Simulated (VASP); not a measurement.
Set up this calculation in VASP 6.6.1, as the native input.

```
Task                   : single point
Functional             : PBE
Potentials or basis    : VASP PAW PBE potentials, release 64 (In_d, B, H)
Cutoff                 : 500 eV
k mesh                 : 3 × 3 × 2
Occupations            : gaussian, width 0.15 eV
Spin                   : no spin polarisation
Dipole correction      : no
Further INCAR settings : ALGO = Normal; EDIFF = 1e-06; NBANDS = 34
```

The structure of In3B2H3 lies in POSCAR:

```
In3B2H3
1.0
    5.8491959826      0.0000000000      0.0000000000
    0.0000000000      5.8491959826      0.0000000000
    0.0000000000      0.0000000000      5.2742228558
In B H
3 2 3
Direct
    0.5000000000      0.5000000000      0.5000000000
    0.0000000000      0.5000000000      0.5000000000
    0.5000000000      0.0000000000      0.5000000000
    0.0000000000      0.5000000000      0.0000000000
    0.5000000000      0.0000000000      0.0000000000
    0.5000000000      0.5000000000      0.1671353779
    0.5000000000      0.5000000000      0.8328646221
    0.5000000000      0.5000000000      0.0000000000
```

The cell was generated, and may not be a known phase.

The input as run:

INCAR

```
SYSTEM = In3B2H3
ALGO     = Normal         ! electronic algorithm
EDIFF    = 1E-6           ! SCF threshold, eV
ENCUT    = 500            ! plane-wave cutoff, eV
GGA      = PE             ! functional
GGA_COMPAT= .FALSE.      
ISIF     = 2              ! what is computed and relaxed
ISMEAR   = 0              ! smearing method
LASPH    = .TRUE.         ! aspherical terms in the spheres
LCHARG   = .TRUE.         ! write CHGCAR
LELF     = .TRUE.         ! ELF
LREAL    = .FALSE.        ! projectors in reciprocal space
LVHAR    = .TRUE.       
LWAVE    = .FALSE.        ! write WAVECAR
NBANDS   = 34             ! bands
NELM     = 120            ! most SCF steps
PREC     = Accurate       ! precision mode
SIGMA    = 0.15           ! smearing width, eV
```

KPOINTS

```
k-points
0
G
  3 3 2
  0 0 0
```

Potentials or basis: VASP PAW PBE potentials, release 64 (In_d, B, H).

Launch:

```bash
$ cat potpaw_PBE.64/In_d/POTCAR potpaw_PBE.64/B/POTCAR potpaw_PBE.64/H/POTCAR > POTCAR
$ mpirun -np 1 vasp_std > vasp.out
```

Results of the run:

```
Pressure               : -0.1 GPa
Largest force          : 0.056 eV/Å
Band gap on the k mesh : zero (bands 24 and 25 overlap by 1.65 eV)
```

Caveat: the k points lie up to 0.60 Å⁻¹ apart, too coarse for converged energies and pressures of a metal; spin-orbit coupling is left out, which moves the levels of the heavy elements.

Run time: 83 s on 1 thread of Intel Xeon 8259CL (shared host), peak memory 0.29 GiB.
